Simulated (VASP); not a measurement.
A run of VASP 6.6.1 is set up as follows.

File INCAR:

```
SYSTEM = BeNi
  ALGO = Normal
  EDIFF = 1E-8
  ENCUT = 600
  GGA = PS
  IBRION = 6
  ISIF = 3
  ISMEAR = -1
  LASPH = .True.
  LCHARG = .False.
  LREAL = .False.
  LWAVE = .False.
  NBANDS = 13
  NELM = 80
  NFREE = 2
  NSW = 1
  POTIM = 0.015
  PREC = Accurate
  SIGMA = 0.08
```

File KPOINTS:

```
k-points
0
Gamma
  18 18 18
  0 0 0
```

File POSCAR:

```
BeNi
1.0
    2.5749247457      0.0000000000      0.0000000000
    0.0000000000      2.5749247457      0.0000000000
    0.0000000000      0.0000000000      2.5749247457
Be Ni
1 1
Direct
    0.0000000000      0.0000000000      0.0000000000
    0.5000000000      0.5000000000      0.5000000000
```

Potentials or basis: VASP PAW PBE potentials, release 64 (Be, Ni).

The run is started by

```console
$ cat potpaw_PBE.64/Be/POTCAR potpaw_PBE.64/Ni/POTCAR > POTCAR
$ mpirun -np 1 vasp_std > vasp.out
```

(1) Predict the elastic constants C11, C12, C44.

(2) Estimate the Voigt bulk modulus.

(3) Predict the highest phonon frequency at Γ.

## Answers

(1) 251, 182, 153 GPa.

(2) 205 GPa.

(3) 509 cm⁻¹.

Pressure term: the cell is under a pressure of 2.2 GPa, the mean of the first three numbers on the first "in kB" line of OUTCAR. With IBRION = 6, VASP's tables follow a convention in which the nine constants of the upper-left block (C11, C12, …, C33) lack the cell's pressure, while stability, moduli and sound speeds follow from the slopes of stress against strain, which include it. So 2.2 GPa was added to those nine, and the others, such as C44, are unchanged. That makes C11 251 GPa in place of 249, and the Voigt bulk modulus 205 GPa in place of 203.

Caveat: the cell is under stress, which shifts elastic constants; the PAW data sets were made with another functional, which shifts forces and pressure a little.

Time and hardware: a run of the PBEsol elastic-constant calculation behind this (2 atoms in its input) took 16 min on one MPI rank of Intel Xeon 8481C. The host was shared with other jobs.
